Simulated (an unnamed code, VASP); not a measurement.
**Two plane-wave programs on AgI**

```
CELL_PARAMETERS angstrom
0.00000 3.28857 3.28857
3.28857 0.00000 3.28857
3.28857 3.28857 0.00000
ATOMIC_POSITIONS crystal
Ag 0.00000 0.00000 0.00000
I 0.25000 0.25000 0.25000
```

Alike in both runs: task single point; functional PBE0; k mesh 4 × 4 × 4; no spin polarisation.

|  | VASP | unnamed code |
| --- | --- | --- |
| version | VASP 6.6.1 | unnamed code |
| potentials or method | VASP PAW PBE potentials, release 64 (Ag, I) | plane waves, PAW |
| plane-wave cutoff (eV) | 400 | 420 |
| occupations | gaussian, width 0.01 eV | fixed |
| valence electrons in the cell | 18 | 36 |

|  | VASP | unnamed code | unnamed code less VASP |
| --- | --- | --- | --- |
| gap on the k mesh at the Fermi level (eV) | 3.19 | 3.18 | -0.004 |
| pressure (GPa) | 0.3 | 0.6 | +0.29 |

VASP's potentials hold 18 valence electrons a cell and the unnamed code's 36, so a difference there can come from the potentials and not from the codes. The unnamed code's warnings: stress exchange threshold loose, stress scf threshold loose.

Neither program's run includes spin-orbit coupling.

How long it took:

|  | VASP | unnamed code |
| --- | --- | --- |
| wall time | not given | 34 s |
| run on | 1 core | 2 threads |
| processor | Intel Xeon 6975P-C (Granite Rapids) | Arm Neoverse V1 |
| launch command | `mpirun -np 1 vasp_std > vasp.out` | `dft run input.yaml --threads 2 --pin off --max-ram 2211MiB --backend cpu --events-out ev --progress --plain --runs-dir out` |

Each time is that of a single run on a host shared with other jobs, which can slow it. A run may also have computed things that aren't shown. The unnamed code was a development build.
